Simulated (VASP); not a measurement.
# TmSb2Cl2 (P4/mmm) in VASP: a series of runs, part 3 of 3

VASP 6.6.1. Earlier steps stand in the parts before.

## 4. Single point, PBE

INCAR reads:

```
PREC     = Accurate       # precision mode
ENCUT    = 500            # plane-wave cutoff, eV
EDIFF    = 1E-6           # SCF threshold, eV
ISMEAR   = 0              # smearing method
SIGMA    = 0.1            # smearing width, eV
LREAL    = False          # projectors in reciprocal space
LASPH    = True           # aspherical terms in the spheres
NELM     = 200            # most SCF steps
ALGO     = Normal         # electronic algorithm
ISIF     = 2              # what is computed and relaxed
LWAVE    = False          # write WAVECAR
LCHARG   = True           # write CHGCAR
GGA      = PE             # functional
LELF     = True           # ELF
LVHAR    = True         
NBANDS   = 24             # bands
GGA_COMPAT= False        
LMAXMIX  = 6              # l up to which the mixer works
```

KPOINTS reads:

```
regular mesh
0
Gamma
  8 8 6
```

POSCAR reads:

```
TmSb2Cl2
1.0
    4.3773755854      0.0000000000      0.0000000000
    0.0000000000      4.3773755854      0.0000000000
    0.0000000000      0.0000000000      7.0137233047
Tm Sb Cl
1 2 2
Direct
    0.0000000000      0.0000000000      0.0000000000
    0.5000000000      0.5000000000      0.2065781322
    0.5000000000      0.5000000000      0.7934218678
    0.0000000000      0.5000000000      0.5000000000
    0.5000000000      0.0000000000      0.5000000000
```

Potentials or basis: VASP PAW PBE potentials, release 64 (Tm_3, Sb, Cl), 4f in core.

The run is started by

```
$ cat potpaw_PBE.64/Tm_3/POTCAR potpaw_PBE.64/Sb/POTCAR potpaw_PBE.64/Cl/POTCAR > POTCAR
$ mpirun -np 1 vasp_std > vasp.out
```

OUTCAR:

```text
PREC = Accurate
   ENCUT = 500
   EDIFF = 1E-6
   ISMEAR = 0
   LREAL = False
   LASPH = True
   NELM = 200
   ISIF = 2
   GGA = PE

 ion  position               nearest neighbor table
   1  0.000  0.000  0.000-   2 3.42   3 3.42   2 3.42   3 3.42   2 3.42   3 3.42   2 3.42   3 3.42

   2  0.500  0.500  0.207-   3 2.90   4 3.00   5 3.00   5 3.00   4 3.00   1 3.42   1 3.42   1 3.42
                             1 3.42
   3  0.500  0.500  0.793-   2 2.90   4 3.00   5 3.00   5 3.00   4 3.00   1 3.42   1 3.42   1 3.42
                             1 3.42
   4  0.000  0.500  0.500-   2 3.00   3 3.00   2 3.00   3 3.00
   5  0.500  0.000  0.500-   2 3.00   3 3.00   2 3.00   3 3.00

  LATTYP: Found a simple tetragonal cell.
 ALAT       =     4.3773755854
 C/A-ratio  =     1.6022667390

  Lattice vectors:

 A1 = (   4.3773755854,   0.0000000000,   0.0000000000)
 A2 = (   0.0000000000,   4.3773755854,   0.0000000000)
 A3 = (   0.0000000000,   0.0000000000,   7.0137233047)

Analysis of symmetry for initial positions (statically):
=====================================================================
 Subroutine PRICEL returns:
 Original cell was already a primitive cell.

 Routine SETGRP: Setting up the symmetry group for a
 simple tetragonal supercell.

 Subroutine GETGRP returns: Found 16 space group operations
 (whereof 16 operations were pure point group operations)
 out of a pool of 16 trial point group operations.

The static configuration has the point symmetry D_4h.

Analysis of symmetry for dynamics (positions and initial velocities):
=====================================================================
 Subroutine PRICEL returns:
 Original cell was already a primitive cell.

 Routine SETGRP: Setting up the symmetry group for a
 simple tetragonal supercell.

[... 121 lines left out ...]
   NELECT =      33.0000    total number of electrons
   NUPDOWN=      -1.0000    fix difference up-down
   EMIN   =  10.00;   EMAX   =-10.00  energy-range for DOS
   EFERMI =   0.00;   METHOD = LEGACY
   ISMEAR =     0;   SIGMA  =   0.10  broadening in eV -4-tet -1-fermi 0-gaus
   EFERMI_NEDOS =   21; number of points for ismear=-14 and -15
   IALGO  =     38    algorithm
   IMIX   =      4    mixing-type and parameters
     AMIX     =   0.40;   BMIX     =  1.00
     AMIX_MAG =   1.60;   BMIX_MAG =  1.00
  volume/ion in A,a.u.               =      26.88       181.39
  Fermi-wavevector in a.u.,A,eV,Ry     =   1.025150  1.937252 14.298804  1.050932
  Thomas-Fermi vector in A             =   2.158975
   LORBIT       =      0    0 simple, 1 ext, 2 COOP (PROOUT), +10 PAW based schemes
   GGA     = PE    functional components
   LHFCALC =     F    Hartree Fock is set to
   AEXX    =    0.0000 exact exchange contribution
   IVDW    =     0    specifies the selected vdW correction
   LEPSILON=     F    determine dielectric tensor
   LRPA    =     F    only Hartree local field effects (RPA)
 non-spin polarized calculation
 Gauss-broadening in eV      SIGMA  =   0.10
  energy-cutoff  :      500.00
  volume of cell :      134.39
 maximum number of plane-waves:      3444
 NGX is ok and might be reduce to    32
   NGX = 15   NGY = 15   NGZ = 25

 number of electron      33.0000005 magnetization

 Free energy of the ion-electron system (eV)
  ---------------------------------------------------
  ext. energy  EPLUGINS =         0.00000000
  ---------------------------------------------------
  free energy    TOTEN  =       -17.29921303 eV

  energy without entropy =      -17.27577245  energy(sigma->0) =      -17.28749274

 E-fermi :   4.8743     XC(G=0):  -9.4800

 val. band max:        4.8712562000   @ k =   0.5000   0.3750   0.0000
 cond. band min:       4.8804872488   @ k =   0.1250   0.1250   0.3333
 fundamental gap:      0.0092310488
 Fermi energy:         4.8742527615

 k-point     1 :       0.0000    0.0000    0.0000
  band No.  band energies     occupation
      1     -22.0400      2.00000
      2     -21.8032      2.00000
      3     -21.8032      2.00000
      4     -10.7027      2.00000
      5      -9.1266      2.00000
      6      -5.2576      2.00000
[... 637 lines left out ...]
     23       8.4484      0.00000
     24       9.2110      0.00000

 [... further k-points ...]
[... 5 lines left out ...]
  --------------------------------------------------------------------------------------
  -------------------------------------------------------------------------------------
  Total        0.0217137      0.0217137     -0.0275930      0.0000000      0.0000000      0.0000000
  in kB        0.2588617      0.2588617     -0.3289520      0.0000000      0.0000000      0.0000000
  external PRESSURE =       0.0629238 kB  Pullay stress =       0.0000000 kB

 VOLUME and BASIS-vectors are now :
 -----------------------------------------------------------------------------
  energy-cutoff  :      500.00
  volume of cell :      134.39
      direct lattice vectors                 reciprocal lattice vectors
     4.377375585  0.000000000  0.000000000     0.228447384  0.000000000  0.000000000
     0.000000000  4.377375585  0.000000000     0.000000000  0.228447384  0.000000000
     0.000000000  0.000000000  7.013723305     0.000000000  0.000000000  0.142577623

 POSITION                                       TOTAL-FORCE (eV/Angst)
 -----------------------------------------------------------------------------------
      0.00000      0.00000      0.00000         0.000000      0.000000      0.000000
      2.18869      2.18869      1.44888        -0.000000      0.000000      0.053251
      2.18869      2.18869      5.56484         0.000000     -0.000000     -0.053251
      0.00000      2.18869      3.50686         0.000000      0.000000      0.000000
      2.18869      0.00000      3.50686         0.000000      0.000000      0.000000
 -----------------------------------------------------------------------------------
    total drift:                                0.000000      0.000000     -0.000000

  FREE ENERGIE OF THE ION-ELECTRON SYSTEM (eV)
  ---------------------------------------------------
  free  energy   TOTEN  =       -17.2992130293 eV

  energy  without entropy=      -17.2757724496  energy(sigma->0) =      -17.28749274
```

Run time: 85 s. Hardware: 1 thread of Intel Xeon 6975P-C (Granite Rapids), shared host; peak memory 0.34 GiB.

What came out:

* Free energy: -17.2992 eV
* Pressure: 0.0 GPa
* Largest force: 0.053 eV/Å
* Band gap on the k mesh: zero (an odd number of electrons rules out a gap without spin polarisation)

Forces on the atoms (eV/Å):
```
Tm   0.000  0.000  0.000
Sb   0.000  0.000  0.053
Sb   0.000  0.000 -0.053
Cl   0.000  0.000  0.000
Cl   0.000  0.000  0.000
```

Caveat: spin-orbit coupling is left out, which moves the levels of the heavy elements; the 4f electrons are frozen in the core, so they carry no moment and show no levels; an odd number of electrons without spin polarisation forces a metal; a magnetic or distorted state may lie lower; the run has no spin polarisation. Spin polarisation is off, so any magnetic state and its effect on volume and gap are missing.

## 5. Relaxation of cell and atoms, PBE

This run uses another cell than the first one, of 31.02 Å³/atom.

INCAR reads:

```
  ALGO = Normal
  EDIFF = 1E-7
  EDIFFG = -0.04
  ENCUT = 500
  GGA = PE
  GGA_COMPAT = False
  IBRION = 2
  ISIF = 3
  ISMEAR = 0
  LASPH = True
  LCHARG = False
  LMAXMIX = 6
  LREAL = False
  LWAVE = False
  NELM = 200
  NELMIN = 4
  NSW = 90
  PREC = Accurate
  SIGMA = 0.1
```

KPOINTS reads:

```
k-points
0
Gamma
  4 4 4
```

POSCAR reads:

```
TmSb2Cl2
1.0
    4.8536531200      0.0000000000      0.0000000000
    0.0000000000      4.8536531200      0.0000000000
    0.0000000000      0.0000000000      6.5838375500
Tm Sb Cl
1 2 2
Direct
    0.0000000000      0.0000000000      0.0000000000
    0.5000000000      0.5000000000      0.2399999900
    0.5000000000      0.5000000000      0.7600000100
    0.0000000000      0.5000000000      0.5000000000
    0.5000000000      0.0000000000      0.5000000000
```

The run is started by

```
$ cat potpaw_PBE.64/Tm_3/POTCAR potpaw_PBE.64/Sb/POTCAR potpaw_PBE.64/Cl/POTCAR > POTCAR
$ mpirun -np 1 vasp_std > vasp.out
```

Run time: 3.4 min. Hardware: 1 thread of Intel Xeon 6975P-C (Granite Rapids), shared host; peak memory 0.28 GiB.

The run converged. Its results:

| Quantity | Value |
| --- | --- |
| Free energy | -17.2796 eV |
| Relaxed volume | 26.94 Å³/atom |
| Relaxed cell | a = 4.393 Å, b = 4.393 Å, c = 6.978 Å, α = 90.00°, β = 90.00°, γ = 90.00° |
| Space group after relaxing (to 0.1 Å) | P4/mmm (No. 123) |
| Energy gained by relaxing | 167.1 meV/atom |
| Ionic steps | 10 |
| Pressure after relaxing | 0.1 GPa |
| Largest force after relaxing | 0.015 eV/Å |
| Band gap on the k mesh | zero (an odd number of electrons rules out a gap without spin polarisation) |

Forces in eV/Å, atoms in the order of the input:
```
Tm   0.000  0.000  0.000
Sb   0.000  0.000  0.015
Sb   0.000  0.000 -0.015
Cl   0.000  0.000  0.000
Cl   0.000  0.000  0.000
```

Stress tensor (GPa, compression positive):
```
-0.02  0.00  0.00
 0.00 -0.02  0.00
 0.00  0.00  0.18
```

Step by step:
| step | energy change (eV) | largest force (eV/Å) | pressure (GPa) | volume (Å³) |
| --- | --- | --- | --- | --- |
| 1 | 0.0000 | 1.6199 | -2.89 | 155.10 |
| 2 | -0.3747 | 1.4213 | -0.29 | 142.87 |
| 3 | -0.4364 | 0.5737 | 2.48 | 134.98 |
| 4 | -0.4424 | 0.8350 | 1.73 | 136.84 |
| 5 | -0.6381 | 0.6403 | 1.29 | 136.68 |
| 6 | -0.6449 | 1.0644 | 1.27 | 136.60 |
| 7 | -0.7909 | 0.5723 | -0.92 | 139.65 |
| 8 | -0.7935 | 0.5204 | -1.22 | 140.12 |
| 9 | -0.8282 | 0.2178 | -0.50 | 136.89 |
| 10 | -0.8355 | 0.0147 | 0.05 | 134.68 |

Final structure:
```
CELL_PARAMETERS angstrom
4.39315 0.00000 0.00000
0.00000 4.39315 0.00000
0.00000 0.00000 6.97828
ATOMIC_POSITIONS crystal
Tm 0.00000 0.00000 0.00000
Sb 0.50000 0.50000 0.20676
Sb 0.50000 0.50000 0.79324
Cl 0.00000 0.50000 0.50000
Cl 0.50000 0.00000 0.50000
```

Levels at points of the mesh, in eV from the Fermi level:
| k point | band 12 | band 13 | band 14 | band 15 | band 16 | band 17 | band 18 | band 19 | band 20 |
| --- | --- | --- | --- | --- | --- | --- | --- | --- | --- |
| (0.00, 0.00, 0.00) | -2.26 | -1.31 | -1.31 | -0.40 | -0.40 | -0.13 | -0.13 | -0.06 | 0.75 |
| (0.50, 0.00, 0.00) | -2.60 | -2.53 | -2.51 | -1.09 | 0.42 | 0.83 | 0.99 | 1.63 | 1.78 |
| (0.50, 0.50, 0.00) | -2.68 | -2.68 | -1.09 | -0.51 | 0.09 | 0.09 | 0.77 | 0.86 | 2.61 |
| (0.00, 0.00, 0.50) | -1.26 | -1.26 | -1.11 | -1.11 | 0.02 | 0.22 | 0.51 | 0.51 | 1.48 |
| (0.50, 0.00, 0.50) | -2.89 | -2.55 | -2.06 | -1.80 | -0.71 | -0.22 | 1.58 | 1.83 | 1.95 |
| (0.50, 0.50, 0.50) | -1.91 | -1.63 | -1.63 | -1.09 | -0.96 | -0.96 | -0.51 | 0.14 | 2.51 |

Caveat: spin-orbit coupling is left out, which moves the levels of the heavy elements; the 4f electrons are frozen in the core, so they carry no moment and show no levels; an odd number of electrons without spin polarisation forces a metal; a magnetic or distorted state may lie lower; the run has no spin polarisation.

## 6. Relaxation of cell and atoms, PBE

INCAR reads:

```
SYSTEM = TmSb2Cl2
ALGO     = Normal         ! electronic algorithm
EDIFF    = 1E-7           ! SCF threshold, eV
EDIFFG   = -0.01          ! ionic threshold
ENCUT    = 500            ! plane-wave cutoff, eV
GGA      = PE             ! functional
GGA_COMPAT= .False.      
IBRION   = 2              ! ionic algorithm
ISIF     = 3              ! what is computed and relaxed
ISMEAR   = 0              ! smearing method
LASPH    = .True.         ! aspherical terms in the spheres
LCHARG   = .False.        ! write CHGCAR
LMAXMIX  = 6              ! l up to which the mixer works
LREAL    = .False.        ! projectors in reciprocal space
LWAVE    = .False.        ! write WAVECAR
NELM     = 200            ! most SCF steps
NELMIN   = 4            
NSW      = 100            ! ionic steps
PREC     = Accurate       ! precision mode
SIGMA    = 0.1            ! smearing width, eV
```

KPOINTS reads:

```
k-points
0
Gamma
  8 8 6
  0 0 0
```

POSCAR reads:

```
TmSb2Cl2
1.0
    4.3847853695      0.0000000000      0.0000000000
    0.0000000000      4.3847853695      0.0000000000
    0.0000000000      0.0000000000      6.9847494422
Tm Sb Cl
1 2 2
Direct
    0.0000000000      0.0000000000      0.0000000000
    0.5000000000      0.5000000000      0.2066784483
    0.5000000000      0.5000000000      0.7933215517
    0.0000000000      0.5000000000      0.5000000000
    0.5000000000      0.0000000000      0.5000000000
```

Potentials or basis: VASP PAW PBE potentials, release 64 (Tm_3, Sb, Cl), 4f in core.

The run is started by

```
$ cat potpaw_PBE.64/Tm_3/POTCAR potpaw_PBE.64/Sb/POTCAR potpaw_PBE.64/Cl/POTCAR > POTCAR
$ mpirun -np 1 vasp_std > vasp.out
```

Run time: 2.9 min. Hardware: 1 thread of Intel Xeon 6975P-C (Granite Rapids), shared host; peak memory 0.35 GiB.

The run converged. Its results:

- Free energy: -17.2994 eV
- Relaxed volume: 26.90 Å³/atom
- Relaxed cell: a = 4.381 Å, b = 4.381 Å, c = 7.005 Å, α = 90.00°, β = 90.00°, γ = 90.00°
- Space group after relaxing (to 0.1 Å): P4/mmm (No. 123)
- Energy gained by relaxing: 0.1 meV/atom
- Ionic steps: 4
- Pressure after relaxing: 0.0 GPa
- Largest force after relaxing: 0.003 eV/Å
- Band gap on the k mesh: zero (an odd number of electrons rules out a gap without spin polarisation)

Forces in eV/Å, atoms in the order of the input:
```
Tm   0.000  0.000  0.000
Sb   0.000  0.000 -0.003
Sb   0.000  0.000  0.003
Cl   0.000  0.000  0.000
Cl   0.000  0.000  0.000
```

The path:
```tsv
step	energy change (eV)	largest force (eV/Å)	pressure (GPa)	volume (Å³)
1	0.0000	0.0650	0.11	134.29
2	-0.0006	0.0013	-0.07	134.66
3	-0.0006	0.0038	-0.06	134.65
4	-0.0007	0.0031	-0.01	134.48
```

Final structure:
```
Tm Sb Cl
1.0
     4.38148    0.00000    0.00000
     0.00000    4.38148    0.00000
     0.00000    0.00000    7.00508
Tm Sb Cl
1 2 2
Direct
  0.00000 0.00000 0.00000
  0.50000 0.50000 0.20717
  0.50000 0.50000 0.79283
  0.00000 0.50000 0.50000
  0.50000 0.00000 0.50000
```

Levels at points of the mesh, in eV from the Fermi level:
```tsv
k point	band 13	band 14	band 15	band 16	band 17	band 18	band 19	band 20
(0.00, 0.00, 0.00)	-1.28	-1.28	-0.41	-0.41	-0.11	-0.11	-0.07	0.76
(0.50, 0.00, 0.00)	-2.53	-2.52	-1.08	0.41	0.83	0.95	1.50	1.61
(0.50, 0.50, 0.00)	-2.67	-1.07	-0.48	0.06	0.06	0.77	0.83	2.62
(0.00, 0.00, 0.50)	-1.23	-1.08	-1.08	0.03	0.20	0.49	0.49	1.46
(0.50, 0.00, 0.50)	-2.55	-2.07	-1.78	-0.75	-0.22	1.57	1.83	1.95
(0.50, 0.50, 0.50)	-1.66	-1.66	-1.07	-0.96	-0.96	-0.48	0.15	2.52
```

Caveat: spin-orbit coupling is left out, which moves the levels of the heavy elements; the 4f electrons are frozen in the core, so they carry no moment and show no levels; an odd number of electrons without spin polarisation forces a metal; a magnetic or distorted state may lie lower; the run has no spin polarisation. Spin polarisation is off, so any magnetic state and its effect on volume and gap are missing.

## 7. Overview

| task | cell | k mesh | gap on the mesh (eV) | pressure (GPa) | relaxed volume (Å³/atom) | largest force (eV/Å) |
| --- | --- | --- | --- | --- | --- | --- |
| single point | a = 4.385, b = 4.385, c = 6.985 Å, 5 atoms, atomic positions A | 4 × 4 × 4 | none | 0.1 | - | 0.02 |
| single point | a = 4.854, b = 4.854, c = 6.584 Å, 5 atoms, atomic positions B | 4 × 4 × 4 | none | -2.9 | - | 1.62 |
| single point | a = 4.377, b = 4.377, c = 7.014 Å, 5 atoms, atomic positions C | 8 × 8 × 6 | none | 0.0 | - | 0.05 |
| relaxation of cell and atoms | relaxed from a = 4.854, b = 4.854, c = 6.584 Å, 5 atoms, atomic positions B | 4 × 4 × 4 | none | 0.1 | 26.94 | 0.01 |
| relaxation of cell and atoms | relaxed from a = 4.385, b = 4.385, c = 6.985 Å, 5 atoms, atomic positions A | 8 × 8 × 6 | none | 0.0 | 26.90 | - |

Alike in all rows: level PBE; potentials or basis VASP PAW PBE potentials, release 64 (Tm_3, Sb, Cl), 4f in core; no spin polarisation; cutoff (eV) 500; smearing gaussian 0.1 eV.

Caveats: spin-orbit coupling is left out, which moves the levels of the heavy elements; the 4f electrons are frozen in the core, so they carry no moment and show no levels; an odd number of electrons without spin polarisation forces a metal; a magnetic or distorted state may lie lower; the run has no spin polarisation.

Absolute energies hang on the potentials; compare differences alone.

The gap in the log of VASP goes by the Fermi energy; the results here count the filled bands.